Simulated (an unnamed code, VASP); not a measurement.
## One calculation of LiBBr4, two programs

The input INCAR:

```
SYSTEM = LiBBr4
PREC = Accurate ; ENCUT = 520
EDIFF = 1E-6 ; ISMEAR = 0
SIGMA = 0.1 ; LREAL = .FALSE.
LASPH = .TRUE. ; NELM = 60
ALGO = Fast ; ISIF = 2
LWAVE = .FALSE. ; LCHARG = .TRUE.
GGA = PE ; LELF = .TRUE.
LVHAR = .TRUE. ; NBANDS = 26
```

KPOINTS

```
regular mesh
0
G
  6 6 2
  0 0 0
```

POSCAR

```
LiBBr4
1.0
    4.9167390100      0.0000000000      0.0000000000
   -2.4583695100      4.2580208900      0.0000000000
    0.0000000000      0.0000000000      9.0665916000
Li B Br
1 1 4
Direct
    0.6666666700      0.3333333300      0.5000000000
    0.0000000000      0.0000000000      0.0000000000
    0.6666666700      0.3333333300      0.2936623100
    0.6666666700      0.3333333300      0.7063376900
    0.6666666700      0.3333333300      0.0000000000
    0.3333333300      0.6666666700      0.5000000000
```

Input for the unnamed code:

```yaml
crystal:
  lattice:
    - [4.91673901, 0.0, 0.0]
    - [-2.45836951, 4.25802089, 0.0]
    - [0.0, 0.0, 9.0665916]
  atoms:
    - { symbol: Li, position: [0.66666667, 0.33333333, 0.5] }
    - { symbol: B, position: [0.0, 0.0, 0.0] }
    - { symbol: Br, position: [0.66666667, 0.33333333, 0.29366231] }
    - { symbol: Br, position: [0.66666667, 0.33333333, 0.70633769] }
    - { symbol: Br, position: [0.66666667, 0.33333333, 0.0] }
    - { symbol: Br, position: [0.33333333, 0.66666667, 0.5] }
basis:
  ecutwfc: 420
kpoints:
  mp_grid: { grid: [6, 6, 2] }
hamiltonian:
  xc: pbe
scf:
  occupations: { method: gaussian, width: 0.1 }
  lower_state_search: "off"
output:
  forces: true
  stress: true
  eigenvalues: true
```

Alike in both runs: task single point; functional PBE; k mesh 6 × 6 × 2; occupations gaussian, width 0.1 eV; no spin polarisation.

```csv
,VASP,unnamed code
version,VASP 6.6.1,unnamed code
potentials or method,"VASP PAW PBE potentials, release 64 (Li_sv, B, Br)","scalar-relativistic, plane waves, PAW"
plane-wave cutoff (eV),520,420
valence electrons in the cell,34,34
```

```csv
,VASP,unnamed code,unnamed code less VASP
gap on the k mesh at the Fermi level (eV),none,none,-
rms of the force components (eV/Å),1.830,1.781,-0.0484
```

Atom by atom the forces differ by 0.048 eV/Å (rms over components). A gap of «none» marks a metal or a gap that the smearing closes. The functional is the same, so the differences come from potentials, cutoffs and numerics.

Noted on VASP's run: the cutoff is under 1.25 times that of the potentials, so the pressure is a little rough.

How long it took:

- unnamed code: 2.8 s of wall time on 1 thread of an AMD EPYC 9R45 (Zen 5), started by `dft run input.yaml --threads 1 --pin off --max-ram 2560MiB --backend cpu --events-out ev --progress --plain --runs-dir out`.

Each time is that of a single run on a shared host, so it is rough. A run may also have computed things that aren't shown. The unnamed code was a development build. These times show the scale of the cost.
